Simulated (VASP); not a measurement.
# Al16CN16 (a cell with a defect) in VASP: notebook

The runs below take Al16CN16 (a cell with a defect) through single point, with PBE.

Program: VASP 6.6.1. These are calculated values, not measurements. Logs are shortened: lines on timing, memory, paths and dates and some standing lists are left out, and cuts for length are marked.

**1. The cell of the first run**

The cell holds a defect, 33 atoms: a = 6.260 Å, b = 6.260 Å, c = 10.035 Å, α = 90.00°, β = 90.00°, γ = 120.00°.

**2. Single point, PBE**

File INCAR:

```
PREC     = Accurate       # precision mode
ENCUT    = 520            # plane-wave cutoff, eV
EDIFF    = 1E-6           # SCF threshold, eV
ISMEAR   = -1             # smearing method
SIGMA    = 0.01           # smearing width, eV
LREAL    = Auto         
LASPH    = T              # aspherical terms in the spheres
NELM     = 120            # most SCF steps
ALGO     = Normal         # electronic algorithm
ISIF     = 2              # what is computed and relaxed
LWAVE    = F              # write WAVECAR
LCHARG   = T              # write CHGCAR
GGA      = PE             # functional
LELF     = T              # ELF
LVHAR    = T            
NBANDS   = 88             # bands
GGA_COMPAT= F
```

File KPOINTS:

```
Automatic mesh
0
Gamma
  1 1 1
```

File POSCAR:

```
Al16CN16
1.0
    6.2595139100      0.0000000600      0.0000000000
   -3.1297570100      5.4208980300      0.0000000000
    0.0000000000      0.0000000000     10.0348065900
Al N C
16 16 1
Direct
    0.3366222117      0.1683080875      0.2503102554
    0.1826071660      0.3085383602      0.4975164150
    0.3462160553      0.1731036028      0.7481972804
    0.1695063217      0.3323897590      0.9969947014
    0.3193091787      0.6596493719      0.2442611104
    0.1825724690      0.8740112732      0.4975100372
    0.3211226189      0.6605562327      0.7471813166
    0.1695054215      0.8371162794      0.9969939042
    0.8299877001      0.1551713287      0.2387253784
    0.7196073638      0.3597721164      0.5065115062
    0.8396134302      0.1636612504      0.7500277093
    0.6743979455      0.3371920943      0.9957585042
    0.8299792488      0.6747800696      0.2387325534
    0.6113172659      0.8056344058      0.5081156228
    0.8396215439      0.6759440833      0.7500241218
    0.6575437584      0.8287650747      0.9936940897
    0.4149628073      0.2074584264      0.4388105501
    0.1668741277      0.3318477824      0.1888291501
    0.3422238920      0.1711098372      0.9392048482
    0.1697154733      0.3263922287      0.6887522881
    0.2875206400      0.6437414914      0.4432621556
    0.1668748349      0.8350230838      0.1888308442
    0.3239922980      0.6619962155      0.9354440383
    0.1697194431      0.8433185728      0.6887525871
    0.8187019980      0.1265515321      0.4331772577
    0.6758563814      0.3379161440      0.1845160625
    0.8363852677      0.1625660444      0.9404854907
    0.6898552749      0.3449247612      0.6960755982
    0.8187104968      0.6921076416      0.4331760618
    0.6455304198      0.8227500198      0.1833463339
    0.8363884110      0.6738040320      0.9404808070
    0.6539170427      0.8269478481      0.6937185025
   -0.0366757568     -0.0183299884      0.4112339349
```

Potentials or basis: VASP PAW PBE potentials, release 64 (Al, N, C).

Started as:

```
> cat potpaw_PBE.64/Al/POTCAR potpaw_PBE.64/N/POTCAR potpaw_PBE.64/C/POTCAR > POTCAR
> mpirun -np 1 vasp_gam > vasp.out
```

OUTCAR:

```text
PREC = Accurate
   ENCUT = 520
   EDIFF = 1E-6
   ISMEAR = -1
   LREAL = Auto
   LASPH = T
   NELM = 120
   ISIF = 2
   GGA = PE

 ion  position               nearest neighbor table
   1  0.337  0.168  0.250-  22 1.91  18 1.91  17 1.94  26 1.95  33 2.59   2 2.95   6 2.95   8 3.11
                             4 3.11   5 3.13   5 3.13  13 3.13   9 3.13   9 3.13  13 3.13  12 3.14
   2  0.183  0.309  0.498-  20 1.93  21 1.94  17 1.94  33 2.00  25 2.08   6 2.72  14 2.92   1 2.95
                             3 2.99  10 3.07  11 3.15   7 3.16   5 3.18  10 3.21   9 3.23
   3  0.346  0.173  0.748-  24 1.89  20 1.89  19 1.92  28 1.93   2 2.99   6 2.99  12 3.06   8 3.09
                             4 3.09  11 3.12  15 3.12   7 3.13   7 3.13  15 3.14  11 3.14  10 3.16
   4  0.170  0.332  0.997-  23 1.89  27 1.89  19 1.90  18 1.93   9 3.05   5 3.05  11 3.06   7 3.07
                            16 3.08   3 3.09   8 3.10   1 3.11  12 3.11  12 3.15   8 3.16  16 3.18
   5  0.319  0.660  0.244-  18 1.86  22 1.86  30 1.87  21 2.00   4 3.05   8 3.05  14 3.08  13 3.11
                            16 3.11   9 3.11   1 3.13   1 3.13   9 3.15  13 3.15   6 3.18   2 3.18
   6  0.183  0.874  0.498-  24 1.93  21 1.94  17 1.95  33 2.00  29 2.08   2 2.72  14 2.92   1 2.95
                             3 2.99  10 3.07  15 3.15   7 3.16   5 3.18  10 3.21  13 3.23
   7  0.321  0.661  0.747-  32 1.88  23 1.89  20 1.91  24 1.91  14 2.87  15 3.06  11 3.06  16 3.07
                             4 3.07   8 3.07   3 3.13   3 3.13   6 3.16   2 3.16  11 3.20  15 3.20
   8  0.170  0.837  0.997-  23 1.89  31 1.89  19 1.90  22 1.93  13 3.05   5 3.05  15 3.06   7 3.07
                            16 3.08   3 3.09   4 3.10   1 3.11  12 3.11  12 3.15   4 3.16  16 3.18
   9  0.830  0.155  0.239-  30 1.89  18 1.89  26 1.91  25 1.96  33 2.40  13 3.01  16 3.03   4 3.05
[... 8 lines left out ...]
                            12 3.05   5 3.11   1 3.13   1 3.13   5 3.15  10 3.20   6 3.23   9 3.25
  14  0.611  0.806  0.508-  21 1.87  32 1.88  25 1.92  29 1.92  33 2.14   7 2.87   2 2.92   6 2.92
                             5 3.08  15 3.12  11 3.12  10 3.18  10 3.18  13 3.31   9 3.31
  15  0.840  0.676  0.750-  28 1.88  24 1.89  31 1.91  32 1.91  10 2.99  16 3.05  11 3.05   8 3.06
                             7 3.06  12 3.07   3 3.12  14 3.12   3 3.14   6 3.15   7 3.20  11 3.21
  16  0.658  0.829  0.994-  27 1.89  31 1.89  23 1.90  30 1.90   9 3.03  13 3.03  11 3.05  15 3.05
                             7 3.07   4 3.08   8 3.08   5 3.11  12 3.13  12 3.13   8 3.18   4 3.18
  17  0.415  0.207  0.439-  10 1.79   1 1.94   2 1.94   6 1.95
  18  0.167  0.332  0.189-   5 1.86   9 1.89   1 1.91   4 1.93
  19  0.342  0.171  0.939-  12 1.89   8 1.90   4 1.90   3 1.92
  20  0.170  0.326  0.689-   3 1.89  11 1.89   7 1.91   2 1.93
  21  0.288  0.644  0.443-  14 1.87   2 1.94   6 1.94   5 2.00
  22  0.167  0.835  0.189-   5 1.86  13 1.89   1 1.91   8 1.93
  23  0.324  0.662  0.935-   7 1.89   8 1.89   4 1.89  16 1.90
  24  0.170  0.843  0.689-   3 1.89  15 1.89   7 1.91   6 1.93
  25  0.819  0.127  0.433-  33 1.58  14 1.92   9 1.96  10 1.99   2 2.08
  26  0.676  0.338  0.185-  12 1.89  13 1.91   9 1.91   1 1.95
  27  0.836  0.163  0.940-  16 1.89   4 1.89  12 1.91  11 1.91
  28  0.690  0.345  0.696-  15 1.88  11 1.88  10 1.91   3 1.93
  29  0.819  0.692  0.433-  33 1.59  14 1.92  13 1.96  10 1.99   6 2.08
  30  0.646  0.823  0.183-   5 1.87   9 1.89  13 1.89  16 1.90
  31  0.836  0.674  0.940-  16 1.89   8 1.89  12 1.91  15 1.91
[... 199 lines left out ...]
  Fermi-wavevector in a.u.,A,eV,Ry     =   1.193693  2.255752 19.386971  1.424902
  Thomas-Fermi vector in A             =   2.329701
   LORBIT       =      0    0 simple, 1 ext, 2 COOP (PROOUT), +10 PAW based schemes
   GGA     = PE    functional components
   LHFCALC =     F    Hartree Fock is set to
   AEXX    =    0.0000 exact exchange contribution
   IVDW    =     0    specifies the selected vdW correction
   LEPSILON=     F    determine dielectric tensor
   LRPA    =     F    only Hartree local field effects (RPA)
 non-spin polarized calculation
  energy-cutoff  :      520.00
  volume of cell :      340.50
 maximum number of plane-waves:      4582
 NGX is ok and might be reduce to    48

 number of electron     131.9999997 magnetization

 Free energy of the ion-electron system (eV)
  ---------------------------------------------------
  ext. energy  EPLUGINS =         0.00000000
  ---------------------------------------------------
  free energy    TOTEN  =      -231.03982427 eV

  energy without entropy =     -231.03982427  energy(sigma->0) =     -231.03982427

 E-fermi :   8.2682     XC(G=0): -10.9216

 val. band max:        7.9567664500   @ k =   0.0000   0.0000   0.0000
 cond. band min:      10.0690367620   @ k =   0.0000   0.0000   0.0000
 fundamental gap:      2.1122703120
 Fermi energy:         8.2682055081

 k-point     1 :       0.0000    0.0000    0.0000
  band No.  band energies     occupation
      1     -10.3549      2.00000
      2      -8.5229      2.00000
      3      -8.1125      2.00000
      4      -7.8491      2.00000
      5      -7.3235      2.00000
      6      -6.9263      2.00000
[... 70 lines left out ...]
     77      12.1296      0.00000
     78      12.1627      0.00000
 [bands above 78 left out]

------------------------ aborting loop because EDIFF is reached ----------------------------------------

  FORCE on cell =-STRESS in cart. coord.  units (eV):
  Direction    XX          YY          ZZ          XY          YZ          ZX
  --------------------------------------------------------------------------------------
  -------------------------------------------------------------------------------------
  Total       19.7326095     10.3400332     -8.4290150      8.1356594      0.7467583      1.2930546
  in kB       92.8483625     48.6532282    -39.6612640     38.2809303      3.5137413      6.0842435
  external PRESSURE =      33.9467755 kB  Pullay stress =       0.0000000 kB

 VOLUME and BASIS-vectors are now :
 -----------------------------------------------------------------------------
  energy-cutoff  :      520.00
  volume of cell :      340.50
      direct lattice vectors                 reciprocal lattice vectors
     6.259513910  0.000000060  0.000000000     0.159756813  0.092235641  0.000000000
    -3.129757010  5.420898030  0.000000000    -0.000000002  0.184471279  0.000000000
     0.000000000  0.000000000 10.034806590     0.000000000  0.000000000  0.099653141

 POSITION                                       TOTAL-FORCE (eV/Angst)
 -----------------------------------------------------------------------------------
      1.58033      0.91238      2.51182        -0.000059     -0.000597      0.003188
      0.17738      1.67255      4.99248        -0.004184      0.003885      0.000897
      1.62537      0.93838      7.50801         0.002210      0.001383     -0.001285
      0.02073      1.80185     10.00465         0.002353     -0.002454     -0.002641
     -0.06582      3.57589      2.45111         0.001057      0.000855     -0.002503
     -1.59263      4.73793      4.99242         0.001677     -0.004396      0.000887
[... 25 lines left out ...]
      1.50506      4.48280      6.96133         0.001242      0.000953      0.000576
      2.95755      5.32153      4.12665         0.011952      0.005983     -0.004076
 -----------------------------------------------------------------------------------
    total drift:                                0.005106      0.003704     -0.014142

  FREE ENERGIE OF THE ION-ELECTRON SYSTEM (eV)
  ---------------------------------------------------
  free  energy   TOTEN  =      -231.0398242741 eV

  energy  without entropy=     -231.0398242741  energy(sigma->0) =     -231.03982427
```

OSZICAR:

```text
N       E                     dE             d eps       ncg     rms          rms(c)
DAV:   1     0.944474049287E+03    0.94447E+03   -0.71626E+04   176   0.145E+03
DAV:   2    -0.176194740651E+03   -0.11207E+04   -0.10512E+04   240   0.317E+02
DAV:   3    -0.270193313113E+03   -0.93999E+02   -0.93026E+02   208   0.976E+01
DAV:   4    -0.272002581898E+03   -0.18093E+01   -0.18040E+01   200   0.151E+01
DAV:   5    -0.272037517823E+03   -0.34936E-01   -0.34890E-01   224   0.202E+00    0.352E+01
DAV:   6    -0.231290693080E+03    0.40747E+02   -0.16795E+02   208   0.356E+01    0.124E+01
DAV:   7    -0.231137184381E+03    0.15351E+00   -0.56575E+00   192   0.719E+00    0.861E+00
DAV:   8    -0.231080471833E+03    0.56713E-01   -0.10968E+00   208   0.395E+00    0.151E+00
DAV:   9    -0.231032674889E+03    0.47797E-01   -0.23715E-01   208   0.173E+00    0.763E-01
DAV:  10    -0.231037763198E+03   -0.50883E-02   -0.66975E-02   200   0.781E-01    0.377E-01
DAV:  11    -0.231039107830E+03   -0.13446E-02   -0.72223E-03   216   0.345E-01    0.212E-01
DAV:  12    -0.231039747430E+03   -0.63960E-03   -0.20690E-03   192   0.179E-01    0.692E-02
DAV:  13    -0.231039805367E+03   -0.57937E-04   -0.67331E-04   200   0.846E-02    0.263E-02
DAV:  14    -0.231039818663E+03   -0.13296E-04   -0.64656E-05   200   0.323E-02    0.152E-02
DAV:  15    -0.231039824612E+03   -0.59483E-05   -0.10432E-05   200   0.136E-02    0.844E-03
DAV:  16    -0.231039824274E+03    0.33738E-06   -0.35159E-06   176   0.838E-03
   1 F= -.23103982E+03 E0= -.23103982E+03  d E =-.191293E-13
```

stdout:

```text
POSCAR found type information on POSCAR AlN C
 POSCAR found :  3 types and      33 ions
 scaLAPACK will be used
 LDA part: xc-table for (Slater+PW92), standard interpolation
 POSCAR, INCAR and KPOINTS ok, starting setup
 FFT: planning ... GRIDC
 FFT: planning ... GRID_SOFT
 FFT: planning ... GRID
 WAVECAR not read
 entering main loop
```

Run time: 67 s. Hardware: 1 thread of Intel Xeon 8481C, shared host; peak memory 0.41 GiB.

What came out:

* Free energy: -231.0398 eV
* Pressure: 3.4 GPa
* Largest force: 0.031 eV/Å
* Band gap on the k mesh: 2.11 eV

Forces in eV/Å, atoms in the order of the input:
```
Al   0.000 -0.001  0.003
Al  -0.004  0.004  0.001
Al   0.002  0.001 -0.001
Al   0.002 -0.002 -0.003
Al   0.001  0.001 -0.003
Al   0.002 -0.004  0.001
Al  -0.002 -0.001 -0.004
Al  -0.001  0.003 -0.002
Al  -0.002  0.001  0.003
Al   0.012  0.008 -0.006
Al   0.002  0.002  0.001
Al   0.002  0.002 -0.003
Al   0.001 -0.001  0.002
Al   0.007  0.004 -0.011
Al   0.003  0.001  0.001
Al  -0.003 -0.002  0.003
N   -0.007 -0.004 -0.006
N   -0.002 -0.004  0.004
N    0.000  0.000  0.002
N   -0.002  0.003  0.001
N    0.000  0.000 -0.005
N   -0.004  0.000  0.004
N    0.000  0.000  0.003
N    0.002 -0.004  0.000
N   -0.024  0.018  0.001
N   -0.001 -0.001  0.003
N    0.000  0.000  0.001
N   -0.003 -0.003  0.003
N    0.003 -0.029  0.002
N    0.003  0.002  0.006
N    0.000  0.000  0.001
N    0.001  0.001  0.001
C    0.012  0.006 -0.004
```

Levels at points of the mesh, in eV from the valence-band top:
```csv
k point,band 62,band 63,band 64,band 65,band 66,band 67,band 68,band 69,band 70,band 71
"(0.00, 0.00, 0.00)",-1.72,-1.67,-1.62,-1.32,0.00,2.11,2.60,3.02,3.37,3.45
```

Caveat: the k points lie up to 1.16 Å⁻¹ apart.

**3. Single point, PBE**

File INCAR:

```
ALGO = Normal
EDIFF = 1E-6
ENCUT = 520
GGA = PE
GGA_COMPAT = F
ISIF = 2
ISMEAR = -1
LASPH = T
LCHARG = F
LREAL = Auto
LWAVE = F
NBANDS = 88
NELM = 120
PREC = Accurate
SIGMA = 0.01
```

File KPOINTS:

```
k-points
0
Gamma
  1 1 1
```

File POSCAR:

```
Al16CN16
1.0
    6.2595139100      0.0000000600      0.0000000000
   -3.1297570100      5.4208980300      0.0000000000
    0.0000000000      0.0000000000     10.0348065900
Al N C
16 16 1
Direct
    0.4245225477      0.2111045012      0.2989551391
    0.1615624075      0.3278047254      0.5016183376
    0.3375843373      0.1687133709      0.7387012329
    0.1561468067      0.3240389288      0.9814951501
    0.2972014243      0.6484766846      0.2365518437
    0.1615411720      0.8330206481      0.5018888959
    0.3207999484      0.6602610787      0.7437755709
    0.1563911134      0.8324152134      0.9815912157
    0.8327068980      0.1403119826      0.2454768787
    0.6987019899      0.3493347316      0.5162199145
    0.8251661765      0.1563962181      0.7500566087
    0.6613379491      0.3307320946      0.9973553461
    0.8329315318      0.6929370243      0.2455720474
    0.6560212378      0.8279476824      0.4936273515
    0.8251930679      0.6687626165      0.7501859585
    0.6419937281      0.8210687485      0.9957227287
    0.3646939652      0.1817910930      0.4824268367
    0.1483975757      0.3111691055      0.1686432105
    0.3336459683      0.1669335920      0.9306888893
    0.1567770535      0.3265634182      0.6920461234
    0.3125065959      0.6559555191      0.4322367313
    0.1490723593      0.8381297648      0.1688629457
    0.3150352505      0.6575310883      0.9309586504
    0.1567624156      0.8299150742      0.6922530034
    0.8319795884      0.1617076996      0.4418610324
    0.7009247062      0.3506335938      0.1976302166
    0.8173843529      0.1520570847      0.9399425804
    0.6812474121      0.3406736207      0.7017037087
    0.8321883484      0.6703975854      0.4419177351
    0.6203285075      0.8102980241      0.1865588523
    0.8175806346      0.6655498648      0.9401493607
    0.6508939170      0.8254076974      0.6852863519
    0.1143843986      0.0579651178      0.2315038142
```

Potentials or basis: VASP PAW PBE potentials, release 64 (Al, N, C).

Started as:

```
> cat potpaw_PBE.64/Al/POTCAR potpaw_PBE.64/N/POTCAR potpaw_PBE.64/C/POTCAR > POTCAR
> mpirun -np 1 vasp_gam > vasp.out
```

It took 2.8 min on 1 thread of Intel Xeon 8481C, shared host; peak memory 0.41 GiB.

It converged, with:

```
Free energy            : -230.3306 eV
Pressure               : 5.8 GPa
Largest force          : 0.047 eV/Å
Band gap on the k mesh : 2.20 eV
```

Forces on the atoms (eV/Å):
```
Al   0.010  0.001  0.006
Al   0.005 -0.001  0.001
Al  -0.001 -0.001 -0.005
Al  -0.002 -0.002  0.005
Al  -0.001 -0.003 -0.001
Al   0.002  0.004  0.001
Al  -0.008 -0.003 -0.004
Al  -0.002 -0.004  0.006
Al  -0.001 -0.005 -0.002
Al  -0.007 -0.004 -0.003
Al   0.001  0.003 -0.001
Al   0.000  0.001  0.002
Al  -0.004 -0.007 -0.007
Al  -0.005 -0.002 -0.002
Al   0.004 -0.001  0.001
Al   0.000  0.000 -0.004
N   -0.001  0.001  0.009
N   -0.033  0.011 -0.023
N   -0.007 -0.004  0.005
N    0.000  0.001  0.004
N    0.003  0.001  0.003
N   -0.007 -0.030 -0.017
N    0.001  0.002  0.002
N    0.001 -0.001  0.002
N   -0.003  0.003 -0.003
N    0.001  0.000 -0.005
N    0.006 -0.003  0.002
N   -0.002 -0.001 -0.001
N    0.000 -0.003 -0.002
N    0.021  0.012  0.001
N    0.001  0.006  0.002
N    0.001  0.000  0.002
C    0.026  0.031  0.024
```

Stress tensor (GPa, compression positive):
```
11.23  4.68  2.13
 4.68  5.69  1.17
 2.13  1.17  0.46
```

Levels at points of the mesh, in eV from the valence-band top:
| k point | band 63 | band 64 | band 65 | band 66 | band 67 | band 68 | band 69 | band 70 |
| --- | --- | --- | --- | --- | --- | --- | --- | --- |
| (0.00, 0.00, 0.00) | -1.70 | -1.49 | -0.91 | 0.00 | 2.20 | 2.47 | 2.78 | 3.19 |

Caveat: the k points lie up to 1.16 Å⁻¹ apart.

[end of part 1 of 2]
